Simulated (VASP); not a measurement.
# ZnSe (F-43m) in VASP: notebook

Aim: see how the results for ZnSe move with the level of theory and the settings. Levels: PBE-based screened hybrid with 20 % exact exchange, PBE-based screened hybrid with 35 % exact exchange. Tasks: single point.

All numbers are computed with VASP 6.6.1; they aren't measurements. Logs are shortened: lines on timing, memory, paths and dates and some standing lists are left out, and cuts for length are marked.

## Step 1: The cell of the first run

Symmetry: F-43m, No. 216, cubic system. Conventional cell: a = 5.668 Å, b = 5.668 Å, c = 5.668 Å, α = 90.00°, β = 90.00°, γ = 90.00°. Zn (site symmetry -43m) has 4 Se at 2.45 Å within 3.2 Å. Se (site symmetry -43m) has 4 Zn at 2.45 Å within 3.2 Å.

## Step 2: Single point, PBE-based screened hybrid with 20 % exact exchange

File POSCAR:

```
ZnSe
1.0
    0.0000000000      2.8338000000      2.8338000000
    2.8338000000      0.0000000000      2.8338000000
    2.8338000000      2.8338000000      0.0000000000
Zn Se
1 1
Direct
    0.0000000000      0.0000000000      0.0000000000
    0.2500000000      0.2500000000      0.2500000000
```

File INCAR.step1:

```
SYSTEM = ZnSe
  PREC = Accurate
  ENCUT = 400
  EDIFF = 1E-5
  ISMEAR = 0
  SIGMA = 0.01
  LREAL = .False.
  LASPH = .True.
  NELM = 120
  ALGO = Normal
  ISIF = 2
  LWAVE = .True.
  LCHARG = .False.
  NBANDS = 16
  GGA = PE
  GGA_COMPAT = .False.
```

File INCAR.step2:

```
SYSTEM = ZnSe
  PREC = Accurate
  ENCUT = 400
  EDIFF = 1E-6
  ISMEAR = 0
  SIGMA = 0.01
  LREAL = .False.
  LASPH = .True.
  NELM = 120
  ALGO = Normal
  ISIF = 2
  LWAVE = .False.
  LCHARG = .False.
  GGA = PE
  LHFCALC = .True.
  AEXX = 0.2
  HFSCREEN = 0.20786987370883472
  PRECFOCK = Normal
  NBANDS = 16
  ISTART = 1
  GGA_COMPAT = .False.
```

File KPOINTS:

```
regular mesh
0
Gamma
  3 3 3
  0 0 0
```

Potentials or basis: VASP PAW PBE potentials, release 64 (Zn, Se).

On the command line:

```console
$ cat potpaw_PBE.64/Zn/POTCAR potpaw_PBE.64/Se/POTCAR > POTCAR
$ cp INCAR.step1 INCAR
$ mpirun -np 1 vasp_std > vasp.out
$ cp INCAR.step2 INCAR
$ mpirun -np 1 vasp_std > vasp.out
```

OUTCAR:

```text
SYSTEM = ZnSe
   PREC = Accurate
   ENCUT = 400
   EDIFF = 1E-6
   ISMEAR = 0
   LREAL = .False.
   LASPH = .True.
   NELM = 120
   ISIF = 2
   GGA = PE
   LHFCALC = .True.
   AEXX = 0.2
   HFSCREEN = 0.20786987370883472
   PRECFOCK = Normal
   ISTART = 1

 ion  position               nearest neighbor table
   1  0.000  0.000  0.000-   2 2.45   2 2.45   2 2.45   2 2.45
   2  0.250  0.250  0.250-   1 2.45   1 2.45   1 2.45   1 2.45

  LATTYP: Found a face centered cubic cell.
 ALAT       =     5.6676000000

  Lattice vectors:

 A1 = (   0.0000000000,   2.8338000000,   2.8338000000)
 A2 = (   2.8338000000,   0.0000000000,   2.8338000000)
 A3 = (   2.8338000000,   2.8338000000,   0.0000000000)

Analysis of symmetry for initial positions (statically):
=====================================================================
 Subroutine PRICEL returns:
 Original cell was already a primitive cell.

 Routine SETGRP: Setting up the symmetry group for a
 face centered cubic supercell.

 Subroutine GETGRP returns: Found 24 space group operations
 (whereof 24 operations were pure point group operations)
 out of a pool of 48 trial point group operations.

The static configuration has the point symmetry T_d .

Analysis of symmetry for dynamics (positions and initial velocities):
=====================================================================
 Subroutine PRICEL returns:
 Original cell was already a primitive cell.

 Routine SETGRP: Setting up the symmetry group for a
 face centered cubic supercell.

 Subroutine GETGRP returns: Found 24 space group operations
 (whereof 24 operations were pure point group operations)
 out of a pool of 48 trial point group operations.

The dynamic configuration has the point symmetry T_d .

 Subroutine INISYM returns: Found 24 space group operations
 (whereof 24 operations are pure point group operations),
 and found     1 'primitive' translations

----------------------------------------------------------------------------------------

                                     Primitive cell

  volume of cell :      45.5132

  direct lattice vectors                    reciprocal lattice vectors
     0.000000000  2.833800000  2.833800000    -0.176441527  0.176441527  0.176441527
[... 69 lines left out ...]
   IBRION =     -1    ionic relax: 0-MD 1-quasi-New 2-CG
   NFREE  =      0    steps in history (QN), initial steepest desc. (CG)
   ISIF   =      2    stress and relaxation
   ISYM   =      3    0-nonsym 1-usesym 2-fastsym
   POTIM  = 0.5000    time-step for ionic-motion
   TEBEG  =    0.0;   TEEND  =   0.0 temperature during run
   PSTRESS=    0.0 pullay stress
   NELECT =      18.0000    total number of electrons
   NUPDOWN=      -1.0000    fix difference up-down
   EMIN   =  10.00;   EMAX   =-10.00  energy-range for DOS
   EFERMI =   0.00;   METHOD = LEGACY
   ISMEAR =     0;   SIGMA  =   0.01  broadening in eV -4-tet -1-fermi 0-gaus
   EFERMI_NEDOS =   21; number of points for ismear=-14 and -15
   IALGO  =     38    algorithm
   IMIX   =      1    mixing-type and parameters
     AMIX     =   0.40;   BMIX     =  1.00
     AMIX_MAG =   1.60;   BMIX_MAG =  1.00
  volume/ion in A,a.u.               =      22.76       153.57
  Fermi-wavevector in a.u.,A,eV,Ry     =   1.201673  2.270834 19.647073  1.444019
  Thomas-Fermi vector in A             =   2.337476
   LORBIT       =      0    0 simple, 1 ext, 2 COOP (PROOUT), +10 PAW based schemes
   GGA     = PE    functional components
   LHFCALC =     T    Hartree Fock is set to
   PRECFOCK=normal    Normal, Fast or Accurate (Low or Medium for compatibility)
   ENCUT4O =  -1.0   cutoff for four orbital integrals eV
   NKREDX  =     1    reduce k-point grid by
   NKREDY  =     1    reduce k-point grid by
   NKREDZ  =     1    reduce k-point grid by
   AEXX    =    0.2000 exact exchange contribution
   HFSCREEN=    0.2079 screening length (either q_TF or 0.3 A-1)
   HFSCREENC=   0.2079 screening length for correlation (either q_TF or 0.3 A-1)
   ENCUTFOCK=  -1.0 apply spherical cutoff to Coloumb kernel
   IVDW    =     0    specifies the selected vdW correction
   LEPSILON=     F    determine dielectric tensor
   LRPA    =     F    only Hartree local field effects (RPA)
 non-spin polarized calculation
 Gauss-broadening in eV      SIGMA  =   0.01
  energy-cutoff  :      400.00
  volume of cell :       45.51
 maximum number of plane-waves:       869
 NGX is ok and might be reduce to    28

 number of electron      18.0000014 magnetization

 Free energy of the ion-electron system (eV)
  ---------------------------------------------------
  ext. energy  EPLUGINS =         0.00000000
  ---------------------------------------------------
  free energy    TOTEN  =        -6.88213621 eV

  energy without entropy =       -6.88213621  energy(sigma->0) =       -6.88213621

 E-fermi :   1.2510     XC(G=0):  -8.0150

 val. band max:        1.1456995306   @ k =   0.0000   0.0000   0.0000
 cond. band min:       3.3713506773   @ k =   0.0000   0.0000   0.0000
 fundamental gap:      2.2256511468
 Fermi energy:         1.2510486651

 k-point     1 :       0.0000    0.0000    0.0000
  band No.  band energies     occupation
      1     -12.9576      2.00000
      2      -6.7523      2.00000
      3      -6.7523      2.00000
      4      -6.7523      2.00000
      5      -6.4191      2.00000
      6      -6.4191      2.00000
[... 53 lines left out ...]
      3      -6.5880      2.00000
      4      -6.4600      2.00000
      5      -6.4125      2.00000
      6      -6.1417      2.00000
[... 8 lines left out ...]
     15      13.2760      0.00000
     16      17.8917      0.00000

------------------------ aborting loop because EDIFF is reached ----------------------------------------

  FORCE on cell =-STRESS in cart. coord.  units (eV):
  Direction    XX          YY          ZZ          XY          YZ          ZX
  --------------------------------------------------------------------------------------
  -------------------------------------------------------------------------------------
  Total        0.6616426      0.6616426      0.6616426     -0.0000000     -0.0000000     -0.0000000
  in kB       23.2914472     23.2914472     23.2914472     -0.0000000     -0.0000000     -0.0000000
  external PRESSURE =      23.2914472 kB  Pullay stress =       0.0000000 kB

 VOLUME and BASIS-vectors are now :
 -----------------------------------------------------------------------------
  energy-cutoff  :      400.00
  volume of cell :       45.51
      direct lattice vectors                 reciprocal lattice vectors
     0.000000000  2.833800000  2.833800000    -0.176441527  0.176441527  0.176441527
     2.833800000  0.000000000  2.833800000     0.176441527 -0.176441527  0.176441527
     2.833800000  2.833800000  0.000000000     0.176441527  0.176441527 -0.176441527

 POSITION                                       TOTAL-FORCE (eV/Angst)
 -----------------------------------------------------------------------------------
      0.00000      0.00000      0.00000        -0.000000     -0.000000     -0.000000
      1.41690      1.41690      1.41690         0.000000      0.000000      0.000000
 -----------------------------------------------------------------------------------
    total drift:                                0.000229      0.000188      0.000120

  FREE ENERGIE OF THE ION-ELECTRON SYSTEM (eV)
  ---------------------------------------------------
  free  energy   TOTEN  =        -6.8821362066 eV

  energy  without entropy=       -6.8821362066  energy(sigma->0) =       -6.88213621
```

Run time: 56 s. Hardware: 1 thread of Intel Xeon 8481C, shared host; peak memory 0.26 GiB.

What came out:

| Quantity | Value |
| --- | --- |
| Free energy | -6.8821 eV |
| Pressure | 2.3 GPa |
| Band gap on the k mesh | 2.23 eV |

Caveat: the k points lie up to 0.64 Å⁻¹ apart; the PAW data sets were made with another functional, which shifts forces and pressure a little.

## Step 3: Single point, PBE-based screened hybrid with 35 % exact exchange

POSCAR is that of step 2.

File INCAR.step1:

```
SYSTEM = ZnSe
ALGO = Normal ; EDIFF = 1E-5
ENCUT = 400 ; GGA = PE
GGA_COMPAT = .False. ; ISIF = 2
ISMEAR = 0 ; LASPH = .True.
LREAL = .False. ; LWAVE = .True.
NBANDS = 16 ; NELM = 120
PREC = Accurate ; SIGMA = 0.01
```

File INCAR.step2:

```
SYSTEM = ZnSe
AEXX = 0.35 ; ALGO = Normal
EDIFF = 1E-6 ; ENCUT = 400
GGA = PE ; GGA_COMPAT = .False.
HFSCREEN = 0.20786987370883472 ; ISIF = 2
ISMEAR = 0 ; ISTART = 1
LASPH = .True. ; LCHARG = .True.
LELF = .True. ; LHFCALC = .True.
LREAL = .False. ; LVHAR = .True.
LWAVE = .False. ; NBANDS = 16
NELM = 120 ; PREC = Accurate
PRECFOCK = Normal ; SIGMA = 0.01
```

File KPOINTS:

```
k-points
0
Gamma
  3 3 3
  0 0 0
```

Potentials or basis: VASP PAW PBE potentials, release 64 (Zn, Se).

On the command line:

```console
$ cat potpaw_PBE.64/Zn/POTCAR potpaw_PBE.64/Se/POTCAR > POTCAR
$ cp INCAR.step1 INCAR
$ mpirun -np 1 vasp_std > vasp.out
$ cp INCAR.step2 INCAR
$ mpirun -np 1 vasp_std > vasp.out
```

Run time: 1.8 min. Hardware: 1 thread of Intel Xeon 8481C, shared host; peak memory 0.26 GiB.

It converged, with:

```
Free energy            : -7.8238 eV
Pressure               : 1.6 GPa
Band gap on the k mesh : 2.98 eV
```

Levels at points of the mesh, in eV from the valence-band top:
```csv
k point,band 7,band 8,band 9,band 10,band 11,band 12
"(0.00, 0.00, 0.00)",0.00,0.00,0.00,2.98,7.43,7.43
```

Caveat: the k points lie up to 0.64 Å⁻¹ apart; the PAW data sets were made with another functional, which shifts forces and pressure a little.
